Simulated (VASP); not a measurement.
# TiN (Fm-3m) in VASP: single point with LDA

Aim: the single point of TiN with LDA.

Program: VASP 6.6.1. These are calculated values, not measurements. Logs are shortened: lines on timing, memory, paths and dates and some standing lists are left out, and cuts for length are marked.

## (1) The cell of the first run

The structure is cubic, space group Fm-3m (No. 225). The conventional cell has a = 4.173 Å, b = 4.173 Å, c = 4.173 Å, α = 90.00°, β = 90.00°, γ = 90.00°. Within 2.8 Å of Ti (site symmetry m-3m) lie 6 N at 2.09 Å. Within 2.8 Å of N (site symmetry m-3m) lie 6 Ti at 2.09 Å.

## (2) Single point, LDA

Input file INCAR:

```
PREC = Accurate
ENCUT = 1330
EDIFF = 1E-6
ISMEAR = 0
SIGMA = 0.1
LREAL = F
LASPH = T
NELM = 120
ALGO = Normal
ISIF = 2
LWAVE = F
LCHARG = F
NBANDS = 16
GGA_COMPAT = F
```

Input file KPOINTS:

```
regular mesh
0
Gamma
  8 8 8
```

Input file POSCAR:

```
TiN
1.0
    0.0000000000      2.0864398281      2.0864398281
    2.0864398281      0.0000000000      2.0864398281
    2.0864398281      2.0864398281      0.0000000000
Ti N
1 1
Direct
    0.0000000000      0.0000000000      0.0000000000
    0.5000000000      0.5000000000      0.5000000000
```

Potentials or basis: VASP PAW LDA potentials, release 64 (Ti_sv, N_h).

The run is started by

```
cat potpaw_LDA.64/Ti_sv/POTCAR potpaw_LDA.64/N_h/POTCAR > POTCAR
mpirun -np 1 vasp_std > vasp.out
```

OUTCAR:

```text
PREC = Accurate
   ENCUT = 1330
   EDIFF = 1E-6
   ISMEAR = 0
   LREAL = F
   LASPH = T
   NELM = 120
   ISIF = 2

 ion  position               nearest neighbor table
   1  0.000  0.000  0.000-   2 2.09   2 2.09   2 2.09   2 2.09   2 2.09   2 2.09
   2  0.500  0.500  0.500-   1 2.09   1 2.09   1 2.09   1 2.09   1 2.09   1 2.09

  LATTYP: Found a face centered cubic cell.
 ALAT       =     4.1728796562

  Lattice vectors:

 A1 = (   0.0000000000,   2.0864398281,   2.0864398281)
 A2 = (   2.0864398281,   0.0000000000,   2.0864398281)
 A3 = (   2.0864398281,   2.0864398281,   0.0000000000)

Analysis of symmetry for initial positions (statically):
=====================================================================
 Subroutine PRICEL returns:
 Original cell was already a primitive cell.

 Routine SETGRP: Setting up the symmetry group for a
 face centered cubic supercell.

 Subroutine GETGRP returns: Found 48 space group operations
 (whereof 48 operations were pure point group operations)
 out of a pool of 48 trial point group operations.

The static configuration has the point symmetry O_h .

Analysis of symmetry for dynamics (positions and initial velocities):
=====================================================================
 Subroutine PRICEL returns:
 Original cell was already a primitive cell.

 Routine SETGRP: Setting up the symmetry group for a
 face centered cubic supercell.

 Subroutine GETGRP returns: Found 48 space group operations
 (whereof 48 operations were pure point group operations)
 out of a pool of 48 trial point group operations.

The dynamic configuration has the point symmetry O_h .

 Subroutine INISYM returns: Found 48 space group operations
 (whereof 48 operations are pure point group operations),
 and found     1 'primitive' translations

----------------------------------------------------------------------------------------

                                     Primitive cell

  volume of cell :      18.1655

  direct lattice vectors                    reciprocal lattice vectors
     0.000000000  2.086439828  2.086439828    -0.239642665  0.239642665  0.239642665
     2.086439828  0.000000000  2.086439828     0.239642665 -0.239642665  0.239642665
     2.086439828  2.086439828  0.000000000     0.239642665  0.239642665 -0.239642665

  length of vectors
     2.950671502  2.950671502  2.950671502     0.415073271  0.415073271  0.415073271

[... 79 lines left out ...]
   NELM   =    120;   NELMIN=  2; NELMDL= -5     # of ELM steps
   EDIFF  = 0.1E-05   stopping-criterion for ELM
   LREAL  =      F    real-space projection
   EDIFFG = 0.1E-04   stopping-criterion for IOM
   NSW    =      0    number of steps for IOM
   IBRION =     -1    ionic relax: 0-MD 1-quasi-New 2-CG
   NFREE  =      0    steps in history (QN), initial steepest desc. (CG)
   ISIF   =      2    stress and relaxation
   ISYM   =      2    0-nonsym 1-usesym 2-fastsym
   POTIM  = 0.5000    time-step for ionic-motion
   TEBEG  =    0.0;   TEEND  =   0.0 temperature during run
   PSTRESS=    0.0 pullay stress
   NELECT =      17.0000    total number of electrons
   NUPDOWN=      -1.0000    fix difference up-down
   EMIN   =  10.00;   EMAX   =-10.00  energy-range for DOS
   EFERMI =   0.00;   METHOD = LEGACY
   ISMEAR =     0;   SIGMA  =   0.10  broadening in eV -4-tet -1-fermi 0-gaus
   EFERMI_NEDOS =   21; number of points for ismear=-14 and -15
   IALGO  =     38    algorithm
   IMIX   =      4    mixing-type and parameters
     AMIX     =   0.40;   BMIX     =  1.00
     AMIX_MAG =   1.60;   BMIX_MAG =  1.00
  volume/ion in A,a.u.               =       9.08        61.29
  Fermi-wavevector in a.u.,A,eV,Ry     =   1.601309  3.026036 34.887951  2.564192
  Thomas-Fermi vector in A             =   2.698308
   LORBIT       =      0    0 simple, 1 ext, 2 COOP (PROOUT), +10 PAW based schemes
   GGA     = CA    functional components
   LHFCALC =     F    Hartree Fock is set to
   AEXX    =    0.0000 exact exchange contribution
   IVDW    =     0    specifies the selected vdW correction
   LEPSILON=     F    determine dielectric tensor
   LRPA    =     F    only Hartree local field effects (RPA)
 non-spin polarized calculation
 Gauss-broadening in eV      SIGMA  =   0.10
  energy-cutoff  :     1330.00
  volume of cell :       18.17
 maximum number of plane-waves:      2018
   NGX = 17   NGY = 17   NGZ = 17

 number of electron      17.0000000 magnetization

 Free energy of the ion-electron system (eV)
  ---------------------------------------------------
  ext. energy  EPLUGINS =         0.00000000
  ---------------------------------------------------
  free energy    TOTEN  =       -21.66596000 eV

  energy without entropy =      -21.65753414  energy(sigma->0) =      -21.66174707

 E-fermi :  12.2611     XC(G=0): -13.6606

 val. band max:       12.2542211347   @ k =   0.3750   0.1250   0.0000
 cond. band min:      12.2857488934   @ k =  -0.3750   0.3750   0.1250
 fundamental gap:      0.0315277587
 Fermi energy:        12.2610743386

 k-point     1 :       0.0000    0.0000    0.0000
  band No.  band energies     occupation
      1     -44.8206      2.00000
      2     -21.1370      2.00000
      3     -21.1370      2.00000
      4     -21.1370      2.00000
      5      -4.8888      2.00000
      6      10.1772      2.00000
[... 433 lines left out ...]
      3     -21.4028      2.00000
      4     -21.2711      2.00000
      5      -2.5333      2.00000
      6       4.8913      2.00000
[... 8 lines left out ...]
     15      25.5531      0.00000
     16      26.5739      0.00000

 [... further k-points ...]

------------------------ aborting loop because EDIFF is reached ----------------------------------------

  FORCE on cell =-STRESS in cart. coord.  units (eV):
  Direction    XX          YY          ZZ          XY          YZ          ZX
  --------------------------------------------------------------------------------------
  -------------------------------------------------------------------------------------
  Total        0.1016891      0.1016891      0.1016891      0.0000000      0.0000000      0.0000000
  in kB        8.9688651      8.9688651      8.9688651      0.0000000      0.0000000      0.0000000
  external PRESSURE =       8.9688651 kB  Pullay stress =       0.0000000 kB

 VOLUME and BASIS-vectors are now :
 -----------------------------------------------------------------------------
  energy-cutoff  :     1330.00
  volume of cell :       18.17
      direct lattice vectors                 reciprocal lattice vectors
     0.000000000  2.086439828  2.086439828    -0.239642665  0.239642665  0.239642665
     2.086439828  0.000000000  2.086439828     0.239642665 -0.239642665  0.239642665
     2.086439828  2.086439828  0.000000000     0.239642665  0.239642665 -0.239642665

 POSITION                                       TOTAL-FORCE (eV/Angst)
 -----------------------------------------------------------------------------------
      0.00000      0.00000      0.00000        -0.000000      0.000000     -0.000000
      2.08644      2.08644      2.08644         0.000000     -0.000000      0.000000
 -----------------------------------------------------------------------------------
    total drift:                                0.000000      0.000000      0.000000

  FREE ENERGIE OF THE ION-ELECTRON SYSTEM (eV)
  ---------------------------------------------------
  free  energy   TOTEN  =       -21.6659599988 eV

  energy  without entropy=      -21.6575341368  energy(sigma->0) =      -21.66174707
```

OSZICAR:

```text
N       E                     dE             d eps       ncg     rms          rms(c)
DAV:   1     0.200086689165E+03    0.20009E+03   -0.15353E+04   928   0.252E+03
DAV:   2    -0.923592885850E+01   -0.20932E+03   -0.19397E+03  1040   0.499E+02
DAV:   3    -0.258888439565E+02   -0.16653E+02   -0.16178E+02  1160   0.120E+02
DAV:   4    -0.266726455734E+02   -0.78380E+00   -0.78237E+00  1128   0.242E+01
DAV:   5    -0.266896202814E+02   -0.16975E-01   -0.16974E-01  1112   0.331E+00    0.190E+01
DAV:   6    -0.220752115210E+02    0.46144E+01   -0.12579E+01  1264   0.540E+01    0.698E+00
DAV:   7    -0.217087784275E+02    0.36643E+00   -0.15651E+00  1168   0.159E+01    0.516E+00
DAV:   8    -0.218277637520E+02   -0.11899E+00   -0.81804E-01  1240   0.130E+01    0.516E+00
DAV:   9    -0.216729296890E+02    0.15483E+00   -0.20827E-01  1080   0.735E+00    0.123E+00
DAV:  10    -0.216688751095E+02    0.40546E-02   -0.27854E-02  1080   0.196E+00    0.374E-01
DAV:  11    -0.216659907132E+02    0.28844E-02   -0.41369E-03  1432   0.701E-01    0.126E-01
DAV:  12    -0.216659878109E+02    0.29023E-05   -0.40067E-04   984   0.174E-01    0.870E-02
DAV:  13    -0.216659721699E+02    0.15641E-04   -0.18028E-04  1008   0.210E-01    0.459E-02
DAV:  14    -0.216659600133E+02    0.12157E-04   -0.24594E-05  1096   0.789E-02    0.729E-03
DAV:  15    -0.216659599988E+02    0.14544E-07   -0.68450E-07   808   0.997E-03
   1 F= -.21665960E+02 E0= -.21661747E+02  d E =-.842586E-02
```

stdout:

```text
POSCAR found type information on POSCAR TiN
 POSCAR found :  2 types and       2 ions
 scaLAPACK will be used
 LDA part: xc-table for (Slater(with rela. corr.)+CA(PZ))
 , standard interpolation
 POSCAR, INCAR and KPOINTS ok, starting setup
 FFT: planning ... GRIDC
 FFT: planning ... GRID_SOFT
 FFT: planning ... GRID
 WAVECAR not read
 entering main loop
```

Run time: 39 s. Hardware: 1 thread of AMD EPYC 7R43 (Zen 3), shared host; peak memory 0.16 GiB.

Results:

```
Free energy            : -21.6660 eV
Pressure               : 0.9 GPa
Band gap on the k mesh : zero (an odd number of electrons rules out a gap without spin polarisation)
```

Levels at points of the mesh, in eV from the Fermi level:
| k point | band 6 | band 7 | band 8 | band 9 | band 10 | band 11 | band 12 | band 13 |
| --- | --- | --- | --- | --- | --- | --- | --- | --- |
| (0.00, 0.00, 0.00) | -2.08 | -2.08 | -2.08 | -0.70 | -0.70 | -0.70 | 0.59 | 0.59 |
| (0.50, 0.00, 0.00) | -8.38 | -5.75 | -5.75 | 1.81 | 1.81 | 2.55 | 6.13 | 6.13 |
| (0.50, 0.50, 0.00) | -5.89 | -3.33 | -3.27 | -3.27 | 1.75 | 2.58 | 2.58 | 4.04 |

Caveat: an odd number of electrons without spin polarisation forces a metal; a magnetic or distorted state may lie lower.

The gap in the log of VASP goes by the Fermi energy; the results here count the filled bands.